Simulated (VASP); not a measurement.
Runs of VASP 6.6.1 on Cr. The structure is that of space group Im-3m (No. 229), or close to it. The cells are those of the table. 

```tsv
task	cell	cutoff (eV)	gap on the mesh (eV)	pressure (GPa)
single point	a = 2.466 Å, angles 109.5°, 1 atom	520	none	-0.3
single point	a = 2.515 Å, angles 109.5°, 1 atom	520	none	-13.7
single point	a = 2.363 Å, angles 109.5°, 1 atom	520	none	(a)
relaxation of cell and atoms	relaxed from a = 2.468 Å, angles 109.5°, 1 atom	600	none	0.0
```

Alike in all rows: level PBE; potentials or basis VASP PAW PBE potentials, release 64 (Cr_pv); no spin polarisation; k mesh 20 × 20 × 20; smearing gaussian 0.1 eV.

Problem. Estimate the missing entries.

Solution. (a) 43.0.

Caveats: the run has no spin polarisation.

A gap of «none» marks levels without a gap at the run's occupations.

Wall times: PBE single point (3 runs), 30 to 48 s each; PBE cell relaxation, 58 s. They ran on one MPI rank of AMD EPYC 7R43 (Zen 3) or Intel Xeon 8259CL. This isn't a like-for-like benchmark. The hosts were shared with other jobs.
